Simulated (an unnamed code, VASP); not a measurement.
**Two plane-wave programs on SnS2**

Contents of INCAR:

```
PREC = Accurate
ENCUT = 400
EDIFF = 1E-6
ISMEAR = 0
SIGMA = 0.02
LREAL = False
LASPH = True
NELM = 120
ALGO = Normal
ISIF = 2
LWAVE = False
LCHARG = False
LDIPOL = True
IDIPOL = 3
DIPOL = 0.5 0.5 0.500
GGA = PE
IVDW = 12
NBANDS = 20
GGA_COMPAT = False
NELMDL = -8
```

The input KPOINTS:

```
regular mesh
0
Gamma
  9 9 1
```

The input POSCAR:

```
SnS2
1.0
    3.4450000000      0.0000000000      0.0000000000
   -1.7225000000      2.9834575160      0.0000000000
    0.0000000000      0.0000000000     31.9155374534
S Sn
2 1
Direct
    0.0000000000      0.0000000000      0.4535166283
    0.6666666667      0.3333333333      0.5465120856
    0.3333333333      0.6666666667      0.5000147042
```

Input for the unnamed code:

```yaml
crystal:
  lattice:
    - [3.445, 0.0, 0.0]
    - [-1.7225, 2.983457516, 0.0]
    - [0.0, 0.0, 31.9155374534]
  atoms:
    - { symbol: S, position: [0.0, 0.0, 0.4535166283] }
    - { symbol: Sn, position: [0.3333333333, 0.6666666667, 0.5000147042] }
    - { symbol: S, position: [0.6666666667, 0.3333333333, 0.5465120856] }
  periodic: [true, true, false]
basis:
  ecutwfc: 420
kpoints:
  mp_grid: { grid: [9, 9, 1] }
hamiltonian:
  xc: pbe
  dispersion: d3bj
scf:
  occupations: { method: gaussian, width: 0.02 }
output:
  forces: true
  stress: true
  eigenvalues: true
```

Alike in both runs: task single point; functional PBE; dispersion D3(BJ); k mesh 9 × 9 × 1; occupations gaussian, width 0.02 eV; no spin polarisation.

|  | VASP | unnamed code |
| --- | --- | --- |
| version | VASP 6.6.1 | unnamed code |
| potentials or method | VASP PAW PBE potentials, release 64 (S, Sn_d), cutoff 400 eV | scalar-relativistic, plane waves, PAW |
| valence electrons in the cell | 26 | 26 |

```csv
,VASP,unnamed code,unnamed code less VASP
gap on the k mesh at the Fermi level (eV),1.69,1.69,-0.001
least direct gap on the mesh (eV),2.11,2.11,-0.002
rms of the force components (eV/Å),0.493,0.498,+0.0050
```

The unnamed code's warnings: structure snapped to symmetry.

Time and hardware:

|  | unnamed code | VASP |
| --- | --- | --- |
| wall time | 3.9 s | not given |
| run on | 1 thread | 1 core |
| processor | Intel Xeon Platinum 8488C (Sapphire Rapids) | AMD EPYC 9R45 (Zen 5) |
| launch command | `dft run input.yaml --threads 1 --pin off --max-ram 3072MiB --backend cpu --events-out ev --progress --plain --runs-dir out` | `mpirun -np 1 vasp_std > vasp.out` |

Each time is that of a single run on a shared host, so it is rough. A time includes anything else that the run computed. The unnamed code was a development build.
